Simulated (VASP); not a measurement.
Wanted: the native input for a VASP 6.6.1 run.

```
Task                   : single point
Functional             : LDA
Potentials or basis    : VASP PAW LDA potentials, release 64 (Pd, Au)
Cutoff                 : 500 eV
k mesh                 : 5 × 5 × 5
Occupations            : methfessel-paxton, width 0.1 eV
Spin                   : no spin polarisation
Dipole correction      : no
Further INCAR settings : ALGO = Normal; EDIFF = 1e-06; NBANDS = 30
```

The structure of PdAu3 lies in POSCAR:

```
PdAu3
1.0
    3.9900095230      0.0000000000      0.0000000000
    0.0000000000      3.9900095230      0.0000000000
    0.0000000000      0.0000000000      3.9900095230
Pd Au
1 3
Direct
    0.0000000000      0.0000000000      0.0000000000
    0.0000000000      0.5000000000      0.5000000000
    0.5000000000      0.0000000000      0.5000000000
    0.5000000000      0.5000000000      0.0000000000
```

These files were run (other wordings do the same):

INCAR

```
SYSTEM = PdAu3
PREC = Accurate ; ENCUT = 500
EDIFF = 1E-6 ; ISMEAR = 1
SIGMA = 0.1 ; LREAL = .False.
LASPH = .True. ; NELM = 120
ALGO = Normal ; ISIF = 2
LWAVE = .False. ; LCHARG = .False.
GGA = CA ; NBANDS = 30
GGA_COMPAT = .False.
```

KPOINTS

```
regular mesh
0
Gamma
  5 5 5
  0 0 0
```

Potentials or basis: VASP PAW LDA potentials, release 64 (Pd, Au).

The run is started by

```console
$ cat potpaw_LDA.64/Pd/POTCAR potpaw_LDA.64/Au/POTCAR > POTCAR
$ mpirun -np 1 vasp_std > vasp.out
```

It gave:

```json
{"Pressure": "0.6 GPa", "Band gap on the k mesh": "zero (an odd number of electrons rules out a gap without spin polarisation)"}
```

Caveat: spin-orbit coupling is left out, which moves the levels of the heavy elements.

Run time: 14 s on 1 thread of Intel Xeon 8481C (shared host), peak memory 0.15 GiB.
